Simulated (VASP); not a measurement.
**Hf8HO17: single point with PBE+D3(BJ)**

Hf8HO17, a slab with vacuum:

```
O Hf H
1.0
     7.17473    0.00000    0.00000
     0.00000    6.32742    0.00000
     0.00000    0.00000   23.62329
O Hf H
17 8 1
Cartesian
  1.7937 3.3329 8.0000
  5.3810 3.3329 8.0000
  0.0000 6.0453 8.3107
  3.5874 6.0453 8.3107
  1.7937 1.1862 9.4775
  5.3810 1.1862 9.4775
  0.0000 3.8985 9.7882
  3.5874 3.8985 9.7882
  1.8296 5.3468 10.9535
  5.3556 5.3495 10.9600
  -0.0021 1.7403 10.9905
  3.5842 1.7438 11.0950
  1.7216 3.1219 12.3753
  5.4539 3.1113 12.3535
  0.0240 6.1322 12.6409
  3.5860 6.2130 12.6634
  3.6891 4.4013 14.0327
  1.7937 5.1976 8.8941
  5.3810 5.1976 8.8941
  0.0000 2.0339 8.8941
  3.5874 2.0339 8.8941
  1.7378 0.9637 11.6904
  5.4194 0.9716 11.6935
  0.0027 4.2080 11.7999
  3.6000 4.1429 11.9206
  2.8908 4.7091 14.4950
```

```yaml
Program: VASP 6.6.1
Task: single point
Functional: PBE
Dispersion: D3(BJ)
Potentials_or_basis: VASP PAW PBE potentials, release 64 (O, Hf_pv, H)
Cutoff: 520 eV
k_mesh: 2 × 3 × 1
Occupations: gaussian, width 0.05 eV
Spin: collinear spin
Starting_moments: "[0.0, 0.0, 0.0, 0.0, 0.0, 0.0, 0.0, 0.0, 0.0, 0.0, 0.0, 0.0, 0.0, 0.0, 0.0, 0.0, 1.0, 0.0, 0.0, 0.0, 0.0, 0.0, 0.0, 0.0, 0.0, 0.0] μB"
```

```
Largest force                                         : 2.092 eV/Å
Band gap on the k mesh                                : 0.73 eV
Net moment                                            : 1.00 μB per cell
Site moments                                          : O +0.00, +0.01, +0.06, +0.40, +0.37 (each value once); Hf -0.00, +0.00, -0.02 (each value once); H -0.00 μB
Valence electrons inside the program's atomic spheres : O 4.99, 5.06, 5.12, 5.11, 5.09, 5.15, 5.10, 5.03, 5.04, 5.00, 4.92 (each value once); Hf 8.30, 8.29, 8.21, 8.16, 8.25, 8.24, 8.10 (each value once); H 0.74
Dispersion energy per atom                            : -0.140 eV
```

Forces on the atoms (eV/Å):
```
O   -0.093 -0.570  0.024
O    0.094 -0.555  0.024
O   -0.014  0.861 -0.531
O    0.013  0.830 -0.597
O    0.163 -0.402  0.085
O   -0.205 -0.405  0.116
O    0.010  0.696  0.425
O    0.024 -0.178  0.428
O   -0.011  0.058 -0.019
O   -0.005  0.061 -0.006
O   -0.004 -0.070  0.004
O    0.012 -0.050  0.012
O   -0.012  0.015 -0.071
O   -0.005  0.011 -0.073
O   -0.004 -0.014 -0.095
O    0.008 -0.034 -0.078
O    0.086 -0.053 -0.193
Hf   0.389 -1.840  0.046
Hf  -0.372 -1.842  0.082
Hf   0.007  1.443  0.171
Hf  -0.017  1.952  0.754
Hf  -0.024 -0.001 -0.194
Hf   0.022  0.007 -0.196
Hf   0.016  0.002 -0.139
Hf   0.030  0.042 -0.047
H   -0.109  0.038  0.067
```

Levels at points of the mesh, in eV from the valence-band top:
Spin up:
| k point | band 90 | band 91 | band 92 | band 93 | band 94 | band 95 |
| --- | --- | --- | --- | --- | --- | --- |
| (0.00, 0.00, 0.00) | -0.43 | -0.40 | -0.02 | 3.77 | 4.01 | 4.17 |
| (0.50, 0.00, 0.00) | -0.41 | -0.29 | -0.20 | 4.04 | 4.05 | 4.23 |
Spin down:
```tsv
k point	band 87	band 88	band 89	band 90	band 91	band 92	band 93	band 94	band 95	band 96
(0.00, 0.00, 0.00)	-0.64	-0.54	-0.48	-0.41	-0.02	0.77	3.78	4.00	4.18	4.28
(0.50, 0.00, 0.00)	-0.80	-0.67	-0.58	-0.28	-0.19	0.78	4.04	4.07	4.23	4.32
```

It took 15 min on 4 MPI ranks on Intel(R) Xeon(R) Platinum 8259CL CPU @ 2.50GHz (Skylake/Cascade Lake) (shared host), peak memory 0.95 GiB a rank.

Caveat: the k points lie up to 0.44 Å⁻¹ apart; spin-orbit coupling is left out, which moves the levels of the heavy elements.
